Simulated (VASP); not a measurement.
# HfH3Cl (R3m) in VASP: single point with PBE

Aim: the single point of HfH3Cl with PBE.

Program: VASP 6.6.1. These are calculated values, not measurements. Logs are shortened: lines on timing, memory, paths and dates and some standing lists are left out, and cuts for length are marked.

### Step 1. The cell of the first run

The structure is trigonal, space group R3m (No. 160). Conventional cell: a = 3.199 Å, b = 3.199 Å, c = 23.181 Å, α = 90.00°, β = 90.00°, γ = 120.00°. Within 2.6 Å of Hf (site symmetry 3m) lie 6 H at 1.98 to 2.09 Å. H (site symmetry 3m) has 3 Hf at 2.09 Å and 3 H at 2.50 Å within 2.8 Å. Within 2.5 Å of H (site symmetry 3m) lie 3 Cl at 1.85 Å. H (site symmetry 3m) has 3 Hf at 1.98 Å and 3 H at 2.50 Å within 2.6 Å. Cl (site symmetry 3m) has 3 H at 1.85 Å within 2.5 Å.

The cell was generated, and may not be a known phase.

### Step 2. Single point, PBE

INCAR reads:

```
  PREC = Accurate
  ENCUT = 500
  EDIFF = 1E-6
  ISMEAR = 0
  SIGMA = 0.15
  LREAL = F
  LASPH = T
  NELM = 120
  ALGO = Normal
  ISIF = 2
  LWAVE = F
  LCHARG = T
  GGA = PE
  LELF = T
  LVHAR = T
  NBANDS = 18
  GGA_COMPAT = F
```

KPOINTS reads:

```
regular mesh
0
Gamma
  4 4 4
```

POSCAR reads:

```
HfH3Cl
1.0
    1.5997380544      0.9236091963      7.7271165367
   -1.5997380544      0.9236091963      7.7271165367
    0.0000000000     -1.8472183927      7.7271165367
Hf H Cl
1 3 1
Direct
    0.4206759834      0.4206759834      0.4206759834
    0.0453465186      0.0453465186      0.0453465186
    0.2097067269      0.2097067269      0.2097067269
    0.7843641181      0.7843641181      0.7843641181
    0.5399066230      0.5399066230      0.5399066230
```

Potentials or basis: VASP PAW PBE potentials, release 64 (Hf_pv, H, Cl).

Started as:

```
cat potpaw_PBE.64/Hf_pv/POTCAR potpaw_PBE.64/H/POTCAR potpaw_PBE.64/Cl/POTCAR > POTCAR
mpirun -np 1 vasp_std > vasp.out
```

OUTCAR:

```text
PREC = Accurate
   ENCUT = 500
   EDIFF = 1E-6
   ISMEAR = 0
   LREAL = F
   LASPH = T
   NELM = 120
   ISIF = 2
   GGA = PE

 ion  position               nearest neighbor table
   1  0.421  0.421  0.421-   4 1.98   4 1.98   4 1.98   2 2.09   2 2.09   2 2.09   5 2.76
   2  0.045  0.045  0.045-   1 2.09   1 2.09   1 2.09
   3  0.210  0.210  0.210-
   4  0.784  0.784  0.784-   1 1.98   1 1.98   1 1.98
   5  0.540  0.540  0.540-   1 2.76

  LATTYP: Found a trigonal (rhomboedric) cell.
 ALAT       =     7.9448439734
 COS(alpha) =     0.9189119228

  Lattice vectors:

 A1 = (   1.5997380544,   0.9236091963,   7.7271165367)
 A2 = (  -1.5997380544,   0.9236091963,   7.7271165367)
 A3 = (   0.0000000000,  -1.8472183927,   7.7271165367)

Analysis of symmetry for initial positions (statically):
=====================================================================
 Subroutine PRICEL returns:
 Original cell was already a primitive cell.

 Routine SETGRP: Setting up the symmetry group for a
 trigonal (rhombohedral) supercell.

 Subroutine GETGRP returns: Found  6 space group operations
 (whereof  6 operations were pure point group operations)
 out of a pool of 12 trial point group operations.

The static configuration has the point symmetry C_3v.

Analysis of symmetry for dynamics (positions and initial velocities):
=====================================================================
 Subroutine PRICEL returns:
 Original cell was already a primitive cell.

 Routine SETGRP: Setting up the symmetry group for a
 trigonal (rhombohedral) supercell.

 Subroutine GETGRP returns: Found  6 space group operations
 (whereof  6 operations were pure point group operations)
 out of a pool of 12 trial point group operations.

The dynamic configuration has the point symmetry C_3v.

 Subroutine INISYM returns: Found  6 space group operations
 (whereof  6 operations are pure point group operations),
 and found     1 'primitive' translations

----------------------------------------------------------------------------------------

                                     Primitive cell

  volume of cell :      68.5024

  direct lattice vectors                    reciprocal lattice vectors
     1.599738054  0.923609196  7.727116537     0.312551170  0.180451502  0.043138127
    -1.599738054  0.923609196  7.727116537    -0.312551170  0.180451502  0.043138127
     0.000000000 -1.847218393  7.727116537     0.000000000 -0.360903004  0.043138127

  length of vectors
     7.944843973  7.944843973  7.944843973     0.363471974  0.363471974  0.363471974

  position of ions in fractional coordinates (direct lattice)
     0.420675983  0.420675983  0.420675983
     0.045346519  0.045346519  0.045346519
     0.209706727  0.209706727  0.209706727
     0.784364118  0.784364118  0.784364118
     0.539906623  0.539906623  0.539906623

  ion indices of the primitive-cell ions
   primitive index   ion index
                 1           1
                 2           2
                 3           3
                 4           4
                 5           5

----------------------------------------------------------------------------------------

 KPOINTS: regular mesh

Automatic generation of k-mesh.
 Grid dimensions read from file:
 generate k-points for:    4    4    4

 Generating k-lattice:

  Cartesian coordinates                     Fractional coordinates (reciprocal lattice)
     0.078137792  0.045112875  0.010784532     0.250000000  0.000000000  0.000000000
    -0.078137792  0.045112875  0.010784532     0.000000000  0.250000000  0.000000000
     0.000000000 -0.090225751  0.010784532     0.000000000  0.000000000  0.250000000

  Length of vectors
     0.090867994  0.090867994  0.090867994

  Shift w.r.t. Gamma in fractional coordinates (k-lattice)
     0.000000000  0.000000000  0.000000000

 Subroutine IBZKPT returns following result:
 ===========================================

 Found     13 irreducible k-points:

 Following reciprocal coordinates:
            Coordinates               Weight
  0.000000  0.000000  0.000000      1.000000
  0.250000 -0.000000  0.000000      6.000000
  0.500000 -0.000000  0.000000      3.000000
  0.250000  0.250000  0.000000      6.000000
  0.500000  0.250000  0.000000     12.000000
 -0.250000  0.250000  0.000000      6.000000
  0.500000  0.500000  0.000000      3.000000
  0.250000  0.250000  0.250000      2.000000
  0.500000  0.250000  0.250000      6.000000
 -0.250000  0.250000  0.250000      6.000000
  0.500000  0.500000  0.250000      6.000000
 -0.250000  0.500000  0.250000      6.000000
  0.500000  0.500000  0.500000      1.000000
   k-points           NKPTS =     13   k-points in BZ     NKDIM =     13   number of bands    NBANDS=     18
   number of dos      NEDOS =    301   number of ions     NIONS =      5
   total plane-waves  NPLWV = 216000
   dimension x,y,z NGX =    60 NGY =   60 NGZ =   60
   dimension x,y,z NGXF=   120 NGYF=  120 NGZF=  120
   ions per type =               1   3   1
   NGX,Y,Z   is equivalent  to a cutoff of  12.56, 12.56, 12.56 a.u.
   NGXF,Y,Z  is equivalent  to a cutoff of  25.11, 25.11, 25.11 a.u.
 SYSTEM =  unknown system
   PREC   = accura    normal or accurate (medium, high low for compatibility)
   ISTART =      0    job   : 0-new  1-cont  2-samecut
   ICHARG =      2    charge: 1-file 2-atom 10-const
   ISPIN  =      1    spin polarized calculation?
   LNONCOLLINEAR =      F non collinear calculations
   LSORBIT =      F    spin-orbit coupling
   LASPH  =      T    aspherical Exc in radial PAW
   ENCUT  =  500.0 eV  36.75 Ry    6.06 a.u.  14.49 14.49 14.49*2*pi/ulx,y,z
   NELM   =    120;   NELMIN=  2; NELMDL= -5     # of ELM steps
   EDIFF  = 0.1E-05   stopping-criterion for ELM
   LREAL  =      F    real-space projection
   EDIFFG = 0.1E-04   stopping-criterion for IOM
   NSW    =      0    number of steps for IOM
   IBRION =     -1    ionic relax: 0-MD 1-quasi-New 2-CG
   NFREE  =      0    steps in history (QN), initial steepest desc. (CG)
   ISIF   =      2    stress and relaxation
   ISYM   =      2    0-nonsym 1-usesym 2-fastsym
   POTIM  = 0.5000    time-step for ionic-motion
   TEBEG  =    0.0;   TEEND  =   0.0 temperature during run
   PSTRESS=    0.0 pullay stress
   NELECT =      20.0000    total number of electrons
   NUPDOWN=      -1.0000    fix difference up-down
   EMIN   =  10.00;   EMAX   =-10.00  energy-range for DOS
   EFERMI =   0.00;   METHOD = LEGACY
   ISMEAR =     0;   SIGMA  =   0.15  broadening in eV -4-tet -1-fermi 0-gaus
   EFERMI_NEDOS =   21; number of points for ismear=-14 and -15
   IALGO  =     38    algorithm
   IMIX   =      4    mixing-type and parameters
     AMIX     =   0.40;   BMIX     =  1.00
     AMIX_MAG =   1.60;   BMIX_MAG =  1.00
  volume/ion in A,a.u.               =      13.70        92.46
  Fermi-wavevector in a.u.,A,eV,Ry     =   1.086049  2.052336 16.048114  1.179503
  Thomas-Fermi vector in A             =   2.222177
   LORBIT       =      0    0 simple, 1 ext, 2 COOP (PROOUT), +10 PAW based schemes
   GGA     = PE    functional components
   LHFCALC =     F    Hartree Fock is set to
   AEXX    =    0.0000 exact exchange contribution
   IVDW    =     0    specifies the selected vdW correction
   LEPSILON=     F    determine dielectric tensor
   LRPA    =     F    only Hartree local field effects (RPA)
 non-spin polarized calculation
 Gauss-broadening in eV      SIGMA  =   0.15
  energy-cutoff  :      500.00
  volume of cell :       68.50
 maximum number of plane-waves:      1750
 NGX is ok and might be reduce to    60
   NGX = 29   NGY = 29   NGZ = 29

 number of electron      19.9999998 magnetization

 Free energy of the ion-electron system (eV)
  ---------------------------------------------------
  ext. energy  EPLUGINS =         0.00000000
  ---------------------------------------------------
  free energy    TOTEN  =       -22.18013101 eV

  energy without entropy =      -22.18006816  energy(sigma->0) =      -22.18009958

 E-fermi :   3.0950     XC(G=0):  -8.7223

 val. band max:        2.7063172397   @ k =   0.5000   0.2500   0.2500
 cond. band min:       3.4692299847   @ k =   0.5000   0.5000   0.0000
 fundamental gap:      0.7629127450
 Fermi energy:         3.0949934492

 k-point     1 :       0.0000    0.0000    0.0000
  band No.  band energies     occupation
      1     -28.3235      2.00000
      2     -27.5676      2.00000
      3     -27.5676      2.00000
      4     -16.0478      2.00000
      5      -5.9370      2.00000
      6      -3.6390      2.00000
[... 10 lines left out ...]
     17       9.7983      0.00000
     18      11.4153      0.00000

 k-point     2 :       0.2500   -0.0000    0.0000
  band No.  band energies     occupation
      1     -28.2760      2.00000
      2     -27.8825      2.00000
      3     -27.6361      2.00000
      4     -15.4436      2.00000
      5      -4.8377      2.00000
      6      -4.4281      2.00000
[... 10 lines left out ...]
     17      10.2539      0.00000
     18      11.2064      0.00000

 k-point     3 :       0.5000   -0.0000    0.0000
  band No.  band energies     occupation
      1     -28.2298      2.00000
      2     -28.1784      2.00000
      3     -27.7037      2.00000
      4     -14.6525      2.00000
      5      -6.9531      2.00000
      6      -3.4489      2.00000
[... 10 lines left out ...]
     17      10.1970      0.00000
     18      10.3895      0.00000

 k-point     4 :       0.2500    0.2500    0.0000
  band No.  band energies     occupation
      1     -28.2760      2.00000
      2     -27.8825      2.00000
      3     -27.6362      2.00000
      4     -15.4435      2.00000
      5      -4.8428      2.00000
      6      -4.4279      2.00000
[... 144 lines left out ...]
      4     -15.4431      2.00000
      5      -4.8461      2.00000
      6      -4.4767      2.00000
[... 10 lines left out ...]
     17      10.4711      0.00000
     18      10.8060      0.00000

 k-point    12 :      -0.2500    0.5000    0.2500
  band No.  band energies     occupation
      1     -28.2280      2.00000
      2     -28.0654      2.00000
      3     -27.8265      2.00000
      4     -14.6715      2.00000
      5      -6.4184      2.00000
      6      -3.7131      2.00000
[... 10 lines left out ...]
     17      10.1094      0.00000
     18      10.4749      0.00000

 k-point    13 :       0.5000    0.5000    0.5000
  band No.  band energies     occupation
      1     -28.3235      2.00000
      2     -27.5676      2.00000
      3     -27.5676      2.00000
      4     -16.0471      2.00000
      5      -5.9946      2.00000
      6      -3.4903      2.00000
[... 10 lines left out ...]
     17      10.6147      0.00000
     18      11.4215      0.00000

------------------------ aborting loop because EDIFF is reached ----------------------------------------

  FORCE on cell =-STRESS in cart. coord.  units (eV):
  Direction    XX          YY          ZZ          XY          YZ          ZX
  --------------------------------------------------------------------------------------
  -------------------------------------------------------------------------------------
  Total       -0.2134348     -0.2134348     -0.1603984     -0.0000000      0.0000000      0.0000000
  in kB       -4.9919475     -4.9919475     -3.7514974     -0.0000000      0.0000000      0.0000000
  external PRESSURE =      -4.5784641 kB  Pullay stress =       0.0000000 kB

 VOLUME and BASIS-vectors are now :
 -----------------------------------------------------------------------------
  energy-cutoff  :      500.00
  volume of cell :       68.50
      direct lattice vectors                 reciprocal lattice vectors
     1.599738054  0.923609196  7.727116537     0.312551170  0.180451502  0.043138127
    -1.599738054  0.923609196  7.727116537    -0.312551170  0.180451502  0.043138127
     0.000000000 -1.847218393  7.727116537     0.000000000 -0.360903004  0.043138127

 POSITION                                       TOTAL-FORCE (eV/Angst)
 -----------------------------------------------------------------------------------
      0.00000     -0.00000      9.75184         0.000000     -0.000000      0.015709
      0.00000     -0.00000      1.05119         0.000000     -0.000000      0.017372
      0.00000     -0.00000      4.86128         0.000000      0.000000     -0.003913
      0.00000     -0.00000     18.18262         0.000000      0.000000     -0.018478
      0.00000     -0.00000     12.51576         0.000000      0.000000     -0.010691
 -----------------------------------------------------------------------------------
    total drift:                                0.000000     -0.000000     -0.000464

  FREE ENERGIE OF THE ION-ELECTRON SYSTEM (eV)
  ---------------------------------------------------
  free  energy   TOTEN  =       -22.1801310105 eV

  energy  without entropy=      -22.1800681571  energy(sigma->0) =      -22.18009958
```

Run time: 1.8 min. Hardware: 1 thread of Intel Xeon 8481C, shared host; peak memory 0.48 GiB.

What came out:

| Item | Value |
| --- | --- |
| Free energy | -22.1801 eV |
| Pressure | -0.5 GPa |
| Largest force | 0.018 eV/Å |
| Band gap on the k mesh | 0.76 eV (least direct gap 0.88 eV) |

Forces on the atoms (eV/Å):
```
Hf   0.000  0.000  0.016
H    0.000  0.000  0.017
H    0.000  0.000 -0.004
H    0.000  0.000 -0.018
Cl   0.000  0.000 -0.011
```

Caveat: the k points lie up to 0.57 Å⁻¹ apart; semilocal functionals underestimate gaps, and a narrow one can read as zero; spin-orbit coupling is left out, which moves the levels of the heavy elements.
